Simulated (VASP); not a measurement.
# B (P6/mmm) in VASP: a series of runs

The runs below take B through single point, with LDA.

Everything below comes from runs of VASP 6.6.1. Logs are shortened: lines on timing, memory, paths and dates and some standing lists are left out, and cuts for length are marked.

## 1. The cell of the first run

Symmetry: P6/mmm, No. 191, hexagonal system. Conventional cell: a = 2.793 Å, b = 2.793 Å, c = 2.750 Å, α = 90.00°, β = 90.00°, γ = 120.00°. B (site symmetry 6/mmm) has 20 B at 2.12 to 2.79 Å within 2.8 Å. Within 2.1 Å of B (site symmetry -6m2) lie 3 B at 1.61 Å.

## 2. Single point, LDA (volume scaled by 0.96)

Input file INCAR:

```
  PREC = Accurate
  ENCUT = 520
  EDIFF = 1E-6
  ISMEAR = -1
  SIGMA = 0.1
  LREAL = F
  LASPH = T
  NELM = 60
  ALGO = Normal
  ISIF = 2
  LWAVE = F
  LCHARG = F
  GGA = CA
  NBANDS = 12
```

Input file KPOINTS:

```
Automatic mesh
0
Gamma
  14 14 13
```

Input file POSCAR:

```
B
1.0
    2.7925464869      0.0000000000      0.0000000000
   -1.3962732435      2.4184161989      0.0000000000
    0.0000000000      0.0000000000      2.7503005957
B
3
Direct
    0.0000000000      0.0000000000      0.0000000000
    0.3333333333      0.6666666667      0.5000000000
    0.6666666667      0.3333333333      0.5000000000
```

Potentials or basis: VASP PAW LDA potentials, release 64 (B).

The run is started by

```console
> cat potpaw_LDA.64/B/POTCAR > POTCAR
> mpirun -np 1 vasp_std > vasp.out
```

OUTCAR:

```text
PREC = Accurate
   ENCUT = 520
   EDIFF = 1E-6
   ISMEAR = -1
   LREAL = F
   LASPH = T
   NELM = 60
   ISIF = 2
   GGA = CA

 ion  position               nearest neighbor table
   1  0.000  0.000  0.000-   2 2.12   3 2.12   2 2.12   3 2.12   3 2.12   3 2.12   2 2.12   2 2.12
                             3 2.12   3 2.12   2 2.12   2 2.12
   2  0.333  0.667  0.500-   3 1.61   3 1.61   3 1.61   1 2.12   1 2.12   1 2.12   1 2.12   1 2.12
                             1 2.12
   3  0.667  0.333  0.500-   2 1.61   2 1.61   2 1.61   1 2.12   1 2.12   1 2.12   1 2.12   1 2.12
                             1 2.12

  LATTYP: Found a hexagonal cell.
 ALAT       =     2.7925464869
 C/A-ratio  =     0.9848719112

  Lattice vectors:

 A1 = (   2.7925464869,   0.0000000000,   0.0000000000)
 A2 = (  -1.3962732435,   2.4184161989,   0.0000000000)
 A3 = (   0.0000000000,   0.0000000000,   2.7503005957)

Analysis of symmetry for initial positions (statically):
=====================================================================
 Subroutine PRICEL returns:
 Original cell was already a primitive cell.

 Routine SETGRP: Setting up the symmetry group for a
 hexagonal supercell.

 Subroutine GETGRP returns: Found 24 space group operations
 (whereof 24 operations were pure point group operations)
 out of a pool of 24 trial point group operations.

The static configuration has the point symmetry D_6h.

Analysis of symmetry for dynamics (positions and initial velocities):
=====================================================================
 Subroutine PRICEL returns:
 Original cell was already a primitive cell.

 Routine SETGRP: Setting up the symmetry group for a
 hexagonal supercell.

 Subroutine GETGRP returns: Found 24 space group operations
 (whereof 24 operations were pure point group operations)
 out of a pool of 24 trial point group operations.

The dynamic configuration has the point symmetry D_6h.

 Subroutine INISYM returns: Found 24 space group operations
 (whereof 24 operations are pure point group operations),
 and found     1 'primitive' translations

----------------------------------------------------------------------------------------

                                     Primitive cell

  volume of cell :      18.5743

  direct lattice vectors                    reciprocal lattice vectors
     2.792546487  0.000000000  0.000000000     0.358096098  0.206746878  0.000000000
    -1.396273244  2.418416199  0.000000000     0.000000000  0.413493757  0.000000000
     0.000000000  0.000000000  2.750300596     0.000000000  0.000000000  0.363596620

  length of vectors
     2.792546487  2.792546487  2.750300596     0.413493757  0.413493757  0.363596620

  position of ions in fractional coordinates (direct lattice)
     0.000000000  0.000000000  0.000000000
     0.333333333  0.666666667  0.500000000
     0.666666667  0.333333333  0.500000000

  ion indices of the primitive-cell ions
   primitive index   ion index
                 1           1
                 2           2
                 3           3

----------------------------------------------------------------------------------------

 KPOINTS: Automatic mesh

Automatic generation of k-mesh.
 Grid dimensions read from file:
 generate k-points for:   14   14   13

 Generating k-lattice:

  Cartesian coordinates                     Fractional coordinates (reciprocal lattice)
     0.025578293  0.014767634  0.000000000     0.071428571  0.000000000  0.000000000
     0.000000000  0.029535268  0.000000000     0.000000000  0.071428571  0.000000000
     0.000000000  0.000000000  0.027968971     0.000000000  0.000000000  0.076923077

  Length of vectors
     0.029535268  0.029535268  0.027968971

  Shift w.r.t. Gamma in fractional coordinates (k-lattice)
     0.000000000  0.000000000  0.000000000

 Subroutine IBZKPT returns following result:
 ===========================================

 Found    168 irreducible k-points:

 Following reciprocal coordinates:
            Coordinates               Weight
  0.000000  0.000000  0.000000      1.000000
  0.071429  0.000000  0.000000      6.000000
  0.142857  0.000000  0.000000      6.000000
  0.214286 -0.000000  0.000000      6.000000
  0.285714  0.000000  0.000000      6.000000
  0.357143  0.000000  0.000000      6.000000
[... 16 lines left out ...]
  0.285714  0.285714  0.000000      6.000000
  0.357143  0.285714  0.000000      6.000000
 [... further k-points ...]
   k-points           NKPTS =    168   k-points in BZ     NKDIM =    168   number of bands    NBANDS=     12
   number of dos      NEDOS =    301   number of ions     NIONS =      3
   total plane-waves  NPLWV =  11520
   dimension x,y,z NGX =    24 NGY =   24 NGZ =   20
   dimension x,y,z NGXF=    48 NGYF=   48 NGZF=   40
   ions per type =               3
   NGX,Y,Z   is equivalent  to a cutoff of  14.29, 14.29, 12.09 a.u.
   NGXF,Y,Z  is equivalent  to a cutoff of  28.58, 28.58, 24.18 a.u.
 SYSTEM =  unknown system
   PREC   = accura    normal or accurate (medium, high low for compatibility)
   ISTART =      0    job   : 0-new  1-cont  2-samecut
   ICHARG =      2    charge: 1-file 2-atom 10-const
   ISPIN  =      1    spin polarized calculation?
   LNONCOLLINEAR =      F non collinear calculations
   LSORBIT =      F    spin-orbit coupling
   LASPH  =      T    aspherical Exc in radial PAW
   ENCUT  =  520.0 eV  38.22 Ry    6.18 a.u.   5.19  5.19  5.11*2*pi/ulx,y,z
   NELM   =     60;   NELMIN=  2; NELMDL= -5     # of ELM steps
   EDIFF  = 0.1E-05   stopping-criterion for ELM
   LREAL  =      F    real-space projection
   EDIFFG = 0.1E-04   stopping-criterion for IOM
   NSW    =      0    number of steps for IOM
   IBRION =     -1    ionic relax: 0-MD 1-quasi-New 2-CG
   NFREE  =      0    steps in history (QN), initial steepest desc. (CG)
   ISIF   =      2    stress and relaxation
   ISYM   =      2    0-nonsym 1-usesym 2-fastsym
   POTIM  = 0.5000    time-step for ionic-motion
   TEBEG  =    0.0;   TEEND  =   0.0 temperature during run
   PSTRESS=    0.0 pullay stress
   NELECT =       9.0000    total number of electrons
   NUPDOWN=      -1.0000    fix difference up-down
   EMIN   =  10.00;   EMAX   =-10.00  energy-range for DOS
   EFERMI =   0.00;   METHOD = LEGACY
   ISMEAR =    -1;   SIGMA  =   0.10  broadening in eV -4-tet -1-fermi 0-gaus
   EFERMI_NEDOS =   21; number of points for ismear=-14 and -15
   IALGO  =     38    algorithm
   IMIX   =      4    mixing-type and parameters
     AMIX     =   0.40;   BMIX     =  1.00
     AMIX_MAG =   1.60;   BMIX_MAG =  1.00
  volume/ion in A,a.u.               =       6.19        41.78
  Fermi-wavevector in a.u.,A,eV,Ry     =   1.285835  2.429875 22.495475  1.653371
  Thomas-Fermi vector in A             =   2.417945
   LORBIT       =      0    0 simple, 1 ext, 2 COOP (PROOUT), +10 PAW based schemes
   GGA     = CA    functional components
   LHFCALC =     F    Hartree Fock is set to
   AEXX    =    0.0000 exact exchange contribution
   IVDW    =     0    specifies the selected vdW correction
   LEPSILON=     F    determine dielectric tensor
   LRPA    =     F    only Hartree local field effects (RPA)
 non-spin polarized calculation
  energy-cutoff  :      520.00
  volume of cell :       18.57
 maximum number of plane-waves:       515
 NGX is ok and might be reduce to    24
   NGX = 11   NGY = 11   NGZ = 11

 number of electron       9.0000000 magnetization

 Free energy of the ion-electron system (eV)
  ---------------------------------------------------
  ext. energy  EPLUGINS =         0.00000000
  ---------------------------------------------------
  free energy    TOTEN  =       -19.31865727 eV

  energy without entropy =      -19.30488207  energy(sigma->0) =      -19.31176967

 E-fermi :   9.1591     XC(G=0): -12.6864

 val. band max:        9.1065530660   @ k =   0.3571   0.1429   0.3846
 cond. band min:       9.1613705718   @ k =   0.3571   0.2857   0.1538
 fundamental gap:      0.0548175059
 Fermi energy:         9.1591428182

 k-point     1 :       0.0000    0.0000    0.0000
  band No.  band energies     occupation
      1      -8.4256      2.00000
      2       4.5895      2.00000
      3       7.9674      1.99999
      4       7.9674      1.99999
      5       9.9460      0.00077
      6       9.9460      0.00077
      7      12.0351      0.00000
      8      19.2255      0.00000
      9      19.6119      0.00000
     10      20.5944      0.00000
     11      22.0088      0.00000
     12      23.6225      0.00000

 k-point     2 :       0.0714    0.0000    0.0000
  band No.  band energies     occupation
      1      -8.3242      2.00000
      2       4.7116      2.00000
      3       6.9935      2.00000
      4       7.2317      2.00000
      5      10.4511      0.00000
      6      10.8238      0.00000
      7      12.0917      0.00000
      8      19.6258      0.00000
      9      19.7262      0.00000
     10      20.3021      0.00000
     11      21.6590      0.00000
     12      23.5438      0.00000

 k-point     3 :       0.1429    0.0000    0.0000
  band No.  band energies     occupation
      1      -8.0201      2.00000
      2       5.0776      2.00000
      3       5.2227      2.00000
      4       6.1218      2.00000
      5      10.9717      0.00000
      6      12.2550      0.00000
      7      12.3273      0.00000
      8      19.4156      0.00000
      9      19.7307      0.00000
     10      20.6374      0.00000
     11      20.8015      0.00000
     12      23.3435      0.00000

 k-point     4 :       0.2143   -0.0000    0.0000
  band No.  band energies     occupation
      1      -7.5141      2.00000
      2       3.3021      2.00000
      3       5.1318      2.00000
      4       5.6859      2.00000
      5      11.1998      0.00000
      6      12.5260      0.00000
      7      13.8565      0.00000
      8      17.8952      0.00000
      9      19.1583      0.00000
     10      19.9456      0.00000
     11      21.8782      0.00000
     12      23.3213      0.00000

 k-point     5 :       0.2857    0.0000    0.0000
  band No.  band energies     occupation
      1      -6.8078      2.00000
      2       1.4089      2.00000
      3       4.3367      2.00000
      4       6.5329      2.00000
      5      11.2506      0.00000
      6      12.9216      0.00000
      7      15.1542      0.00000
      8      16.0074      0.00000
      9      18.1748      0.00000
     10      19.2864      0.00000
     11      23.3283      0.00000
     12      23.7161      0.00000
[... 228 lines left out ...]
      1      -4.7122      2.00000
      2      -0.6380      2.00000
      3       0.5990      2.00000
      4       9.0321      1.56148
      5      13.3173      0.00000
      6      13.7778      0.00000
      7      14.3929      0.00000
      8      15.3394      0.00000
      9      15.8833      0.00000
     10      17.9438      0.00000
     11      21.0256      0.00000
     12      28.6470      0.00000

 k-point    22 :       0.3571    0.2143    0.0000
  band No.  band energies     occupation
      1      -3.5456      2.00000
      2      -2.1350      2.00000
      3       0.3904      2.00000
      4      10.4056      0.00001
      5      12.0795      0.00000
      6      13.4159      0.00000
      7      14.7677      0.00000
      8      15.0884      0.00000
      9      15.8306      0.00000
     10      17.7648      0.00000
     11      22.3976      0.00000
     12      26.5236      0.00000

 k-point    23 :       0.2857    0.2857    0.0000
  band No.  band energies     occupation
      1      -3.6375      2.00000
      2      -1.0528      2.00000
      3      -0.8093      2.00000
      4      10.3006      0.00002
      5      13.2454      0.00000
      6      13.6748      0.00000
      7      13.7894      0.00000
      8      14.8525      0.00000
      9      15.6969      0.00000
     10      19.0320      0.00000
     11      20.8852      0.00000
     12      26.1749      0.00000

 k-point    24 :       0.3571    0.2857    0.0000
  band No.  band energies     occupation
      1      -2.5580      2.00000
      2      -2.1852      2.00000
      3      -1.0128      2.00000
      4      11.5038      0.00000
      5      12.0887      0.00000
      6      13.4610      0.00000
      7      13.7944      0.00000
      8      15.0856      0.00000
      9      15.4934      0.00000
     10      19.4742      0.00000
     11      21.3918      0.00000
     12      24.7231      0.00000

 [... further k-points ...]
[... 5 lines left out ...]
  --------------------------------------------------------------------------------------
  -------------------------------------------------------------------------------------
  Total        1.5323206      1.5323206      0.8146791     -0.0000000     -0.0000000      0.0000000
  in kB      132.1747824    132.1747824     70.2725182     -0.0000000     -0.0000000      0.0000000
  external PRESSURE =     111.5406944 kB  Pullay stress =       0.0000000 kB

 VOLUME and BASIS-vectors are now :
 -----------------------------------------------------------------------------
  energy-cutoff  :      520.00
  volume of cell :       18.57
      direct lattice vectors                 reciprocal lattice vectors
     2.792546487  0.000000000  0.000000000     0.358096098  0.206746878  0.000000000
    -1.396273244  2.418416199  0.000000000     0.000000000  0.413493757  0.000000000
     0.000000000  0.000000000  2.750300596     0.000000000  0.000000000  0.363596620

 POSITION                                       TOTAL-FORCE (eV/Angst)
 -----------------------------------------------------------------------------------
      0.00000      0.00000      0.00000        -0.000000      0.000000      0.000000
     -0.00000      1.61228      1.37515         0.000000     -0.000000      0.000000
      1.39627      0.80614      1.37515        -0.000000      0.000000      0.000000
 -----------------------------------------------------------------------------------
    total drift:                                0.000000     -0.000000     -0.000000

  FREE ENERGIE OF THE ION-ELECTRON SYSTEM (eV)
  ---------------------------------------------------
  free  energy   TOTEN  =       -19.3186572722 eV

  energy  without entropy=      -19.3048820665  energy(sigma->0) =      -19.31176967
```

Wall time 11 s (1 thread of Intel Xeon Platinum 8559C (Emerald Rapids), shared host); peak memory 0.13 GiB.

Results:

```yaml
Free_energy: -19.3187 eV
Pressure: 11.2 GPa
```

Caveat: the cell differs from its parent crystal (volume scaled by 0.96).

## 3. Single point, LDA

This run uses another cell than the first one, of 6.45 Å³/atom, 1.042 times its volume.

Input file INCAR:

```
SYSTEM = B
PREC     = Accurate       ! precision mode
ENCUT    = 520            ! plane-wave cutoff, eV
EDIFF    = 1E-6           ! SCF threshold, eV
ISMEAR   = -1             ! smearing method
SIGMA    = 0.1            ! smearing width, eV
LREAL    = .False.        ! projectors in reciprocal space
LASPH    = .True.         ! aspherical terms in the spheres
NELM     = 60             ! most SCF steps
ALGO     = Normal         ! electronic algorithm
ISIF     = 2              ! what is computed and relaxed
LWAVE    = .False.        ! write WAVECAR
LCHARG   = .True.         ! write CHGCAR
GGA      = CA             ! functional
LELF     = .True.         ! ELF
LVHAR    = .True.       
NBANDS   = 12             ! bands
```

Input file KPOINTS:

```
regular mesh
0
Gamma
  14 14 13
  0 0 0
```

Input file POSCAR:

```
B
1.0
    2.8308053026      0.0000000000      0.0000000000
   -1.4154026513      2.4515493052      0.0000000000
    0.0000000000      0.0000000000      2.7879806286
B
3
Direct
    0.0000000000      0.0000000000      0.0000000000
    0.3333333333      0.6666666667      0.5000000000
    0.6666666667      0.3333333333      0.5000000000
```

Potentials or basis: VASP PAW LDA potentials, release 64 (B).

The run is started by

```console
> cat potpaw_LDA.64/B/POTCAR > POTCAR
> mpirun -np 1 vasp_std > vasp.out
```

OUTCAR:

```text
SYSTEM = B
   PREC = Accurate
   ENCUT = 520
   EDIFF = 1E-6
   ISMEAR = -1
   LREAL = .False.
   LASPH = .True.
   NELM = 60
   ISIF = 2
   GGA = CA

 ion  position               nearest neighbor table
   1  0.000  0.000  0.000-   2 2.15   3 2.15   2 2.15   3 2.15   2 2.15   2 2.15   3 2.15   3 2.15
                             3 2.15   3 2.15   2 2.15   2 2.15
   2  0.333  0.667  0.500-   3 1.63   3 1.63   3 1.63   1 2.15   1 2.15   1 2.15   1 2.15   1 2.15
                             1 2.15
   3  0.667  0.333  0.500-   2 1.63   2 1.63   2 1.63   1 2.15   1 2.15   1 2.15   1 2.15   1 2.15
                             1 2.15

  LATTYP: Found a hexagonal cell.
[... 552 lines left out ...]
 [... further k-points ...]
[... 5 lines left out ...]
  --------------------------------------------------------------------------------------
  -------------------------------------------------------------------------------------
  Total        0.0570012      0.0570012     -0.0002009      0.0000000     -0.0000000      0.0000000
  in kB        4.7201293      4.7201293     -0.0166399      0.0000000     -0.0000000      0.0000000
  external PRESSURE =       3.1412062 kB  Pullay stress =       0.0000000 kB

 VOLUME and BASIS-vectors are now :
 -----------------------------------------------------------------------------
  energy-cutoff  :      520.00
  volume of cell :       19.35
      direct lattice vectors                 reciprocal lattice vectors
     2.830805303  0.000000000  0.000000000     0.353256368  0.203952659  0.000000000
    -1.415402651  2.451549305  0.000000000     0.000000000  0.407905318  0.000000000
     0.000000000  0.000000000  2.787980629     0.000000000  0.000000000  0.358682550

 POSITION                                       TOTAL-FORCE (eV/Angst)
 -----------------------------------------------------------------------------------
      0.00000      0.00000      0.00000        -0.000000      0.000000      0.000000
     -0.00000      1.63437      1.39399         0.000000     -0.000000      0.000000
      1.41540      0.81718      1.39399        -0.000000      0.000000     -0.000000
 -----------------------------------------------------------------------------------
    total drift:                                0.000000     -0.000000      0.000000

  FREE ENERGIE OF THE ION-ELECTRON SYSTEM (eV)
  ---------------------------------------------------
  free  energy   TOTEN  =       -19.3464262787 eV

  energy  without entropy=      -19.3321332540  energy(sigma->0) =      -19.33927977
```

stdout:

```text
POSCAR found type information on POSCAR B
 POSCAR found :  1 types and       3 ions
 scaLAPACK will be used
 LDA part: xc-table for (Slater(with rela. corr.)+CA(PZ))
 , standard interpolation
 POSCAR, INCAR and KPOINTS ok, starting setup
 FFT: planning ... GRIDC
 FFT: planning ... GRID_SOFT
 FFT: planning ... GRID
 WAVECAR not read
 entering main loop
```

Wall time 13 s (1 thread of Intel Xeon Platinum 8559C (Emerald Rapids), shared host); peak memory 0.14 GiB.

Results:

```
Free energy : -19.3464 eV
Pressure    : 0.3 GPa
```

[end of part 1 of 2]
